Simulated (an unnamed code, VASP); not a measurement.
Two plane-wave programs on TiB

```xyz
4
Lattice="2.9713 0.0000 0.0000 -1.4856 2.5732 0.0000 0.0000 0.0000 4.8521" Properties=species:S:1:pos:R:3 pbc="T T T"
Ti    0.0000    0.0000    0.0000
Ti    0.0000    1.7155    2.4260
B     0.0000    0.0000    1.8195
B     0.0000    1.7155    4.2455
```

Alike in both runs: task relaxation of cell and atoms; functional PBEsol; k mesh 6 × 6 × 4; occupations gaussian, width 0.1 eV; no spin polarisation.

|  | VASP | unnamed code |
| --- | --- | --- |
| version | VASP 6.6.1 | unnamed code |
| potentials or method | VASP PAW PBE potentials, release 64 (Ti_sv, B), cutoff 600 eV | scalar-relativistic, plane waves, PAW |
| valence electrons in the cell | 30 | 30 |

The unnamed code gave:

| Quantity | Value |
| --- | --- |
| gap on the k mesh at the Fermi level, each at its own relaxed structure (eV) | none |
| relaxed volume (Å³/atom) | 14.03 |
| relaxed cell length with the largest relative difference (Å) | 3.831 |

**Question.** Estimate VASP's values.

**Answer.** gap on the k mesh at the Fermi level, each at its own relaxed structure (eV): none; relaxed volume (Å³/atom): 13.96; relaxed cell length with the largest relative difference (Å): 3.818.

VASP's potentials were made for PBE, not for PBEsol. A gap of «none» marks a metal or a gap that the smearing closes.

The k mesh is coarse, so the values compare programs but aren't converged. Noted on VASP's run: the volume moved by over 15 %.

Time and hardware:

|  | VASP | unnamed code |
| --- | --- | --- |
| wall time | not given | 28 s |
| run on | 1 core | 1 thread |
| processor | Intel Xeon 6975P-C (Granite Rapids) | Arm Neoverse V2 |
| launch command | `mpirun -np 1 vasp_std > vasp.out` | `dft run input.yaml --threads 1 --pin off --max-ram 2560MiB --backend cpu --events-out ev --progress --plain --runs-dir out` |

Each time is that of a single run on a host shared with other jobs, which can slow it. The unnamed code's time covers its whole relaxation, of 13 steps. The unnamed code was a development build. These times show the scale of the cost.
